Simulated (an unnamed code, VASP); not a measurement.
# One calculation of Bi3Br4, two programs

```xyz
7
Lattice="6.8650 0.0000 0.0000 -3.4325 5.9453 0.0000 0.0000 0.0000 6.8148" Properties=species:S:1:pos:R:3 pbc="T T T"
Bi   -1.7163    2.9726    0.0000
Bi    3.4325    0.0000    0.0000
Bi    1.7163    2.9726    0.0000
Br    0.0000    0.0000    1.7741
Br    0.0000    0.0000    5.0407
Br    0.0000    3.9635    3.4074
Br    3.4325    1.9818    3.4074
```

Change from the starting cell: species swapped into the Zr4Al3 type (P6/mmm, No. 191).

Alike in both runs: task relaxation of cell and atoms; functional PBE; k mesh 3 × 3 × 4; occupations gaussian, width 0.1 eV; no spin polarisation.

```csv
,VASP,unnamed code
version,VASP 6.6.1,unnamed code
potentials or method,"VASP PAW PBE potentials, release 64 (Bi_d, Br), cutoff 600 eV","scalar-relativistic, plane waves, PAW"
valence electrons in the cell,73,73
```

```csv
,VASP,unnamed code,unnamed code less VASP
"gap on the k mesh at the Fermi level, each at its own relaxed structure (eV)",none,none,-
relaxed volume (Å³/atom),30.64,30.65,+0.010
relaxed length of the cell vector where the two differ most in proportion (Å),6.653,6.654,+0.0008
```

A gap of «none» marks a metal or a gap that the smearing closes.

Neither program's run includes spin-orbit coupling. Noted on VASP's run: the volume moved by over 15 %.

Cost of the runs:

- unnamed code: 62 s of wall time on 1 thread of an Arm Neoverse V2, started by `dft run input.yaml --threads 1 --pin off --max-ram 2560MiB --backend cpu --events-out ev --progress --plain --runs-dir out`.

Each run was timed once on a host shared with other jobs, which can slow it. The unnamed code's time covers its whole relaxation, of 9 steps. The unnamed code was a development build. These times show the scale of the cost.
